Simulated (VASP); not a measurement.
Write the native input for VASP 6.6.1 that does the following.

```yaml
Task: single point
Functional: PBE
Potentials_or_basis: VASP PAW PBE potentials, release 64 (Sr_sv, Cl)
Cutoff: 520 eV
k_mesh: 2 × 2 × 1, shifted
Occupations: fermi-dirac, width 0.0388 eV
Spin: no spin polarisation
Dipole_correction: no
Further_INCAR_settings: LREAL = Auto; ALGO = Normal; EDIFF = 1e-06; NBANDS = 87
```

The structure of SrCl2 lies in POSCAR:

```
SrCl2
1.0
    6.9941596386      3.4970798193     -3.4970798193
    3.4970798193      6.9941596386      3.4970798193
    6.9941596386     -3.4970798193      3.4970798193
Sr Cl
6 12
Direct
    0.4852452392      0.0037023271      0.5072638006
    0.8138543148      0.3396856982      0.5107883126
   -0.0015170038      0.0147590760     -0.0158008261
    0.3426765984      0.3396733069      0.0096365401
    0.6842294258      0.6427573241     -0.0040824776
    0.1711233699      0.6785882668      0.4896361646
    0.4321281597      0.3627805862      0.6484470236
    0.8179086260      0.6744956140      0.6190913167
    0.9587842829      0.3246147430      0.1263063821
    0.3095014429      0.6541483518      0.1085815222
    0.6071060312     -0.0214178697      0.1437065426
    0.1190152751      1.0044571037      0.6205689782
    0.3969016499      0.9594307746      0.8582225471
    0.7134891001      0.3238628776      0.8669204470
    0.8879504216     -0.0004792570      0.3579253448
    0.1995969121      0.3240787720      0.3827487702
    0.5412136738      0.6569039843      0.3875612854
    0.0272501167      0.6897527246      0.8862438549
```

This cell differs from its parent crystal: dynamics (nvt nose hoover) at 450 K, volume x 1.01, from the last frame before.

The input as run:

INCAR

```
SYSTEM = SrCl2
  ALGO = Normal
  EDIFF = 1E-6
  ENCUT = 520
  GGA = PE
  ISIF = 2
  ISMEAR = -1
  LASPH = .True.
  LCHARG = .True.
  LELF = .True.
  LREAL = Auto
  LVHAR = .True.
  LWAVE = .False.
  NBANDS = 87
  NELM = 100
  PREC = Accurate
  SIGMA = 0.0388
```

KPOINTS

```
Automatic mesh
0
Gamma
  2 2 1
  0.5 0.5 0
```

Potentials or basis: VASP PAW PBE potentials, release 64 (Sr_sv, Cl).

Run with:

```bash
$ cat potpaw_PBE.64/Sr_sv/POTCAR potpaw_PBE.64/Cl/POTCAR > POTCAR
$ mpirun -np 1 vasp_std > vasp.out
```

Results of the run:

The pressure is 1.5 GPa. The largest force is 0.711 eV/Å and the band gap on the k mesh is 5.57 eV (least direct gap 5.62 eV).

Caveat: the k points lie up to 0.77 Å⁻¹ apart; the atoms stand as in a frame of molecular dynamics; a shifted mesh leaves out Γ, where band edges can lie.

It took 2.6 min on 1 thread of AMD EPYC 9R45 96-Core Processor (Zen 5), on a shared host, peak memory 0.57 GiB.
